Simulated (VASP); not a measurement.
Write the native input for VASP 6.6.1 that does the following.

```yaml
Task: single point
Functional: PBE
Potentials_or_basis: VASP PAW PBE potentials, release 64 (Fe)
Cutoff: 520 eV
k_mesh: 6 × 6 × 6
Occupations: fermi-dirac, width 0.1 eV
Spin: no spin polarisation
Dipole_correction: no
Further_INCAR_settings: ALGO = Normal; EDIFF = 1e-07; NBANDS = 42
```

The structure of Fe lies in POSCAR:

```
Fe
1.0
    4.3784464696      0.0000000000      0.0000000000
    0.0000000000      4.3784464696      0.0000000000
    0.0000000000      0.0000000000      4.3784464696
Fe
8
Direct
    1.0000000000      1.0000000000      1.0000000000
    0.5000000000      0.5000000000      0.5000000000
    0.2500000000      0.0000000000      0.5000000000
    0.7500000000      0.0000000000      0.5000000000
    0.5000000000      0.2500000000      1.0000000000
    0.5000000000      0.7500000000      0.0000000000
    1.0000000000      0.5000000000      0.2500000000
    1.0000000000      0.5000000000      0.7500000000
```

The input as run:

INCAR

```
SYSTEM = Fe
PREC = Accurate ; ENCUT = 520
EDIFF = 1E-7 ; ISMEAR = -1
SIGMA = 0.1 ; LREAL = .FALSE.
LASPH = .TRUE. ; NELM = 80
ALGO = Normal ; ISIF = 2
LWAVE = .FALSE. ; LCHARG = .TRUE.
GGA = PE ; LELF = .TRUE.
LVHAR = .TRUE. ; NBANDS = 42
```

KPOINTS

```
regular mesh
0
G
  6 6 6
  0 0 0
```

Potentials or basis: VASP PAW PBE potentials, release 64 (Fe).

Launch:

```console
$ cat potpaw_PBE.64/Fe/POTCAR > POTCAR
$ mpirun -np 1 vasp_std > vasp.out
```

Results of the run:

```
Pressure               : -0.6 GPa
Band gap on the k mesh : zero (bands 32 and 33 overlap by 0.55 eV)
```

Caveat: the run has no spin polarisation.

It took 110 s on 1 thread of Intel(R) Xeon(R) Platinum 8488C (Sapphire Rapids), on a shared host, peak memory 0.22 GiB.
